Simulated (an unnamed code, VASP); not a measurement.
**La4TaO in VASP and in the unnamed code**

```
CELL_PARAMETERS angstrom
6.13979 0.00000 0.00000
-3.06989 5.31721 0.00000
0.00000 0.00000 4.49087
ATOMIC_POSITIONS crystal
La 0.00000 0.00000 0.00000
La 0.33348 0.16674 0.50000
La 0.83326 0.16674 0.50000
La 0.83326 0.66652 0.50000
Ta 0.66667 0.33333 0.00000
O 0.33333 0.66667 0.00000
```

Change from the starting cell: species swapped into the GdCo4Si type (P-6m2, No. 187).

Alike in both runs: task single point; functional PBE; k mesh 3 × 3 × 4; occupations gaussian, width 0.1 eV; collinear spin.

|  | VASP | unnamed code |
| --- | --- | --- |
| version | VASP 6.6.1 | unnamed code |
| potentials or method | VASP PAW PBE potentials, release 64 (La, Ta_pv, O) | scalar-relativistic, plane waves, PAW |
| plane-wave cutoff (eV) | 600 | 420 |
| valence electrons in the cell | 61 | 63 |

```tsv
	VASP	unnamed code	unnamed code less VASP
gap on the k mesh at the Fermi level (eV)	none	none	-
pressure (GPa)	14.2	14.2	0.00
traceless stress, the component that is largest in VASP (GPa)	5.81	5.89	+0.080
rms of the force components (eV/Å)	0.534	0.537	+0.0028
net moment per atom (μB)	0.00	0.00	-0.001
```

Atom by atom the forces differ by 0.003 eV/Å (rms over components). A gap of «none» marks a metal or a gap that the smearing closes. VASP's potentials hold 61 valence electrons a cell and the unnamed code's 63, so a difference there can come from the potentials and not from the codes. The unnamed code's warnings: seeded moment not kept.

The k mesh is coarse, so the values compare programs but aren't converged. Spin-orbit coupling is off throughout.

Run times:

- unnamed code: 31 s of wall time on 1 thread of an Arm Neoverse V2, started by `dft run input.yaml --threads 1 --pin off --max-ram 2560MiB --backend cpu --events-out ev --progress --plain --runs-dir out`.

Each run was timed once on a host shared with other jobs, which can slow it. A time includes anything else that the run computed. The unnamed code was a development build. These times show the scale of the cost.
